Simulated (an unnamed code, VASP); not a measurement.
Si16Ge in VASP and in the unnamed code

```
Si Ge
1.0
     0.00000    5.43000    5.43000
     5.43000    0.00000    5.43000
     5.43000    5.43000    0.00000
Si Ge
16 1
Direct
  0.98965 0.00334 0.00364
  0.12069 0.12918 0.12971
  0.00068 0.99788 0.50097
  0.12071 0.12908 0.62104
  0.00079 0.50046 0.99819
  0.12068 0.62030 0.12973
  0.00070 0.50038 0.50099
  0.12504 0.62483 0.62523
  0.50363 0.00357 0.00376
  0.62522 0.12422 0.12602
  0.50332 0.00313 0.49037
  0.62941 0.12913 0.62102
  0.50372 0.48876 0.00383
  0.62953 0.62029 0.12978
  0.49804 0.50041 0.50103
  0.62943 0.62031 0.62101
  0.37534 0.87392 0.87633
```

Alike in both runs: functional LDA; k mesh 2 × 2 × 2; occupations fermi-dirac, width 0.05 eV; no spin polarisation.

The unnamed code relaxed the structure, and its values are those at the end. VASP's run is a single point on that final structure, the one shown.

|  | VASP | unnamed code |
| --- | --- | --- |
| version | VASP 6.6.1 | unnamed code |
| potentials or method | VASP PAW LDA potentials, release 64 (Si, Ge_d), cutoff 520 eV | scalar-relativistic, plane waves, PAW |
| valence electrons in the cell | 78 | 78 |

|  | VASP | unnamed code | unnamed code less VASP |
| --- | --- | --- | --- |
| rms of the force components (eV/Å) | 0.006 | 0.006 | -0.0005 |

LDA's correlation is that of Perdew and Zunger in VASP and of Perdew and Wang (1992) in the unnamed code.

The k mesh is coarse, so the values compare programs but aren't converged.

Cost of the runs:

|  | VASP | unnamed code |
| --- | --- | --- |
| wall time | not given | 26 s |
| run on | 1 core | 1 thread |
| processor | Intel Xeon 6975P-C (Granite Rapids) | Arm Neoverse V1 |
| launch command | `mpirun -np 1 vasp_std > vasp.out` | `dft run input.yaml --threads 1 --pin off --max-ram 3072MiB --backend cpu --events-out ev --progress --plain --runs-dir out` |

Each time is that of a single run on a shared host, so it is rough. The unnamed code's time covers its whole relaxation, of 4 steps. The unnamed code was a development build.
